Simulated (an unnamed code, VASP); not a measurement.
**Two plane-wave programs on K3SbI**

INCAR

```
ALGO = Normal
EDIFF = 1E-7
EDIFFG = -0.04
ENCUT = 600
GGA = PE
IBRION = 2
ISIF = 3
ISMEAR = 0
LASPH = True
LCHARG = False
LREAL = False
LWAVE = False
NELM = 60
NSW = 90
PREC = Accurate
SIGMA = 0.1
```

The input KPOINTS:

```
k-points
0
Gamma
  4 4 2
```

Contents of POSCAR:

```
K3SbI
1.0
    5.1579257100      0.0000000000      0.0000000000
    0.0000000000      5.1579257100      0.0000000000
    0.0000000000      0.0000000000      7.5527458600
K Sb I
3 1 1
Direct
    0.0000000000      0.5000000000      0.0000000000
    0.5000000000      0.0000000000      0.0000000000
    0.5000000000      0.5000000000      0.5000000000
    0.0000000000      0.0000000000      0.5000000000
    0.0000000000      0.0000000000      0.0000000000
```

Input for the unnamed code:

```yaml
crystal:
  lattice:
    - [5.15792571, 0.0, 0.0]
    - [0.0, 5.15792571, 0.0]
    - [0.0, 0.0, 7.55274586]
  atoms:
    - { symbol: K, position: [0.0, 0.5, 0.0] }
    - { symbol: K, position: [0.5, 0.0, 0.0] }
    - { symbol: K, position: [0.5, 0.5, 0.5] }
    - { symbol: Sb, position: [0.0, 0.0, 0.5] }
    - { symbol: I, position: [0.0, 0.0, 0.0] }
basis:
  ecutwfc: 420
kpoints:
  mp_grid: { grid: [4, 4, 2] }
hamiltonian:
  xc: pbe
scf:
  occupations: { method: gaussian, width: 0.1 }
  lower_state_search: "off"
output:
  forces: true
  stress: true
  eigenvalues: true
relax:
  adjacent_minimum: "off"
  f_tol: 0.04
  max_steps: 70
  cell: { stress_tol: 0.4 }
```

Alike in both runs: task relaxation of cell and atoms; functional PBE; k mesh 4 × 4 × 2; occupations gaussian, width 0.1 eV; no spin polarisation.

|  | VASP | unnamed code |
| --- | --- | --- |
| version | VASP 6.6.1 | unnamed code |
| potentials or method | VASP PAW PBE potentials, release 64 (K_sv, Sb, I), cutoff 600 eV | scalar-relativistic, plane waves, PAW |
| valence electrons in the cell | 39 | 59 |

|  | VASP | unnamed code | unnamed code less VASP |
| --- | --- | --- | --- |
| gap on the k mesh at the Fermi level, each at its own relaxed structure (eV) | none | none | - |
| relaxed volume (Å³/atom) | 56.08 | 55.92 | -0.166 |
| relaxed cell length with the largest relative difference (Å) | 6.806 | 6.846 | +0.0400 |

A gap of «none» marks a metal or a gap that the smearing closes. VASP's potentials hold 39 valence electrons a cell and the unnamed code's 59, so a difference there can come from the potentials and not from the codes.

The k mesh is coarse, so the values compare programs but aren't converged. Neither program's run includes spin-orbit coupling. Noted on VASP's run: the volume moved by over 15 %.

Time and hardware:

|  | unnamed code | VASP |
| --- | --- | --- |
| wall time | 60 s | not given |
| run on | 1 thread | 1 core |
| processor | Intel Xeon Platinum 8259CL (Skylake/Cascade Lake) | Intel Xeon 6975P-C (Granite Rapids) |
| launch command | `dft run input.yaml --threads 1 --pin off --max-ram 2560MiB --backend cpu --events-out ev --progress --plain --runs-dir out` | `mpirun -np 1 vasp_std > vasp.out` |

Each time is that of a single run on a host shared with other jobs, which can slow it. The unnamed code's time covers its whole relaxation, of 9 steps. The unnamed code was a development build. These times show the scale of the cost.
